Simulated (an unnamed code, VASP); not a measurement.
**Two plane-wave programs on Al**

Contents of INCAR:

```
SYSTEM = Al
ALGO     = Normal         ! electronic algorithm
EDIFF    = 1E-7           ! SCF threshold, eV
ENCUT    = 520            ! plane-wave cutoff, eV
GGA      = PE             ! functional
ISIF     = 2              ! what is computed and relaxed
ISMEAR   = 0              ! smearing method
LASPH    = .TRUE.         ! aspherical terms in the spheres
LCHARG   = .FALSE.        ! write CHGCAR
LREAL    = .FALSE.        ! projectors in reciprocal space
LWAVE    = .FALSE.        ! write WAVECAR
NBANDS   = 10             ! bands
NELM     = 100            ! most SCF steps
PREC     = Accurate       ! precision mode
SIGMA    = 0.1            ! smearing width, eV
```

KPOINTS

```
k-points
0
G
  18 18 14
  0 0 0
```

File POSCAR:

```
Al
1.0
    2.0208104607      2.0208104607      0.0000000000
   -2.0208104607      2.0208104607      0.0000000000
    0.0000000000      0.0000000000      3.9203722937
Al
2
Direct
    0.0000000000      0.0000000000      0.0000000000
    0.5000000000      0.5000000000      0.5000000000
```

Input for the unnamed code:

```yaml
crystal:
  lattice:
    - [2.0208104607, 2.0208104607, 0.0]
    - [-2.0208104607, 2.0208104607, 0.0]
    - [0.0, 0.0, 3.9203722937]
  atoms:
    - { symbol: Al, position: [0.0, 0.0, 0.0] }
    - { symbol: Al, position: [0.5, 0.5, 0.5] }
basis:
  ecutwfc: 420
kpoints:
  mp_grid: { grid: [18, 18, 14] }
hamiltonian:
  xc: pbe
scf:
  occupations: { method: gaussian, width: 0.1 }
output:
  forces: true
  stress: true
  eigenvalues: true
```

Change from the starting cell: strain along c alone, the other axes held, atoms relaxed: -3.0 %.

Alike in both runs: task single point; functional PBE; k mesh 18 × 18 × 14; occupations gaussian, width 0.1 eV; no spin polarisation.

|  | VASP | unnamed code |
| --- | --- | --- |
| version | VASP 6.6.1 | unnamed code |
| potentials or method | VASP PAW PBE potentials, release 64 (Al) | scalar-relativistic, plane waves, PAW |
| plane-wave cutoff (eV) | 520 | 420 |
| valence electrons in the cell | 6 | 6 |

|  | VASP | unnamed code | unnamed code less VASP |
| --- | --- | --- | --- |
| gap on the k mesh at the Fermi level (eV) | none | none | - |
| pressure (GPa) | 2.5 | 2.6 | +0.04 |
| traceless stress, the component that is largest in VASP (GPa) | 1.22 | 1.22 | -0.002 |

A gap of «none» marks a metal or a gap that the smearing closes. With one functional, cell and mesh, what is left measures potentials, basis and numerics.

Time and hardware:

|  | unnamed code | VASP |
| --- | --- | --- |
| wall time | 6.2 s | not given |
| run on | 1 thread | 1 core |
| processor | Arm Neoverse V1 | Intel Xeon 8259CL |
| launch command | `dft run input.yaml --threads 1 --pin off --max-ram 2560MiB --backend cpu --events-out ev --progress --plain --runs-dir out` | `mpirun -np 1 vasp_std > vasp.out` |

Each time is that of a single run on a host shared with other jobs, which can slow it. A run may also have computed things that aren't shown. The unnamed code was a development build. These times show the scale of the cost.
